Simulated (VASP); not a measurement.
Set up this calculation in VASP 6.6.1, as the native input.

- Task: relaxation of cell and atoms
- Functional: r2SCAN
- Potentials or basis: VASP PAW PBE potentials, release 64 (Mg, I)
- Cutoff: 550 eV
- k mesh: 6 × 6 × 1
- Occupations: fermi-dirac, width 0.02 eV
- Spin: no spin polarisation
- Dipole correction: yes
- Further INCAR settings: ALGO = Normal; EDIFF = 1e-07; IBRION = 2; EDIFFG = -0.005; NSW = 80; ISIF = 3

System: MgI2, a slab with vacuum.

```xyz
3
Lattice="4.2065 0.0000 0.0000 -2.1033 3.6429 0.0000 0.0000 0.0000 30.4147" Properties=species:S:1:pos:R:3 pbc="T T T"
Mg    0.0000    0.0000    9.0000
I     0.0000    2.4286   10.6728
I     2.1033    1.2143    7.3272
```

One way to write it, as run:

POSCAR

```
MgI2
1.0
    4.2065112264      0.0000000000      0.0000000000
   -2.1032556132      3.6429455834      0.0000000000
    0.0000000000      0.0000000000     30.4147164568
Mg I
1 2
Direct
    0.0000000000      0.0000000000      0.2959093836
    0.3333333333      0.6666666667      0.3509081060
    0.6666666667      0.3333333333      0.2409106613
```

INCAR.step1

```
PREC = Accurate
ENCUT = 550
ISMEAR = -1
SIGMA = 0.02
LREAL = False
LASPH = True
NELM = 120
LDIPOL = True
IDIPOL = 3
DIPOL = 0.5 0.5 0.296
GGA = PE
ALGO = Normal
EDIFF = 1E-5
LWAVE = True
LCHARG = False
GGA_COMPAT = False
IBRION = 2
ISIF = 3
EDIFFG = -0.005
NELMIN = 4
NSW = 100
NELMDL = -8
LATTICE_CONSTRAINTS = .TRUE. .TRUE. .FALSE.
```

INCAR.step2

```
PREC = Accurate
ENCUT = 550
EDIFF = 1E-7
ISMEAR = -1
SIGMA = 0.02
LREAL = False
LASPH = True
NELM = 120
ALGO = Normal
ISIF = 3
LWAVE = False
LCHARG = False
LDIPOL = True
IDIPOL = 3
DIPOL = 0.5 0.5 0.296
METAGGA = R2SCAN
LMIXTAU = True
IBRION = 2
NSW = 80
EDIFFG = -0.005
ISTART = 1
GGA_COMPAT = False
NELMIN = 4
LATTICE_CONSTRAINTS = .TRUE. .TRUE. .FALSE.
```

KPOINTS

```
regular mesh
0
Gamma
  6 6 1
```

Potentials or basis: VASP PAW PBE potentials, release 64 (Mg, I).

The run is started by

```bash
$ cat potpaw_PBE.64/Mg/POTCAR potpaw_PBE.64/I/POTCAR > POTCAR
$ cp INCAR.step1 INCAR
$ mpirun -np 1 vasp_std > vasp.out
$ cp INCAR.step2 INCAR
$ mpirun -np 1 vasp_std > vasp.out
```

It gave:

| Item | Value |
| --- | --- |
| Relaxed cell | a = 4.180 Å, b = 4.180 Å, c = 30.415 Å, α = 90.00°, β = 90.00°, γ = 120.00° |
| Space group after relaxing (to 0.1 Å) | P-3m1 (No. 164) |
| Energy gained by relaxing | 1.0 meV/atom |
| Ionic steps | 6 |
| Band gap on the k mesh | 4.27 eV (least direct gap 4.71 eV) |

Caveat: the relaxation moved the vacuum too, so the length across it says nothing of the material; spin-orbit coupling is left out, which moves the levels of the heavy elements.

Wall time 57 min on 1 thread of Intel(R) Xeon(R) Platinum 8259CL CPU @ 2.50GHz (Skylake/Cascade Lake), with other jobs on the host, peak memory 0.73 GiB.
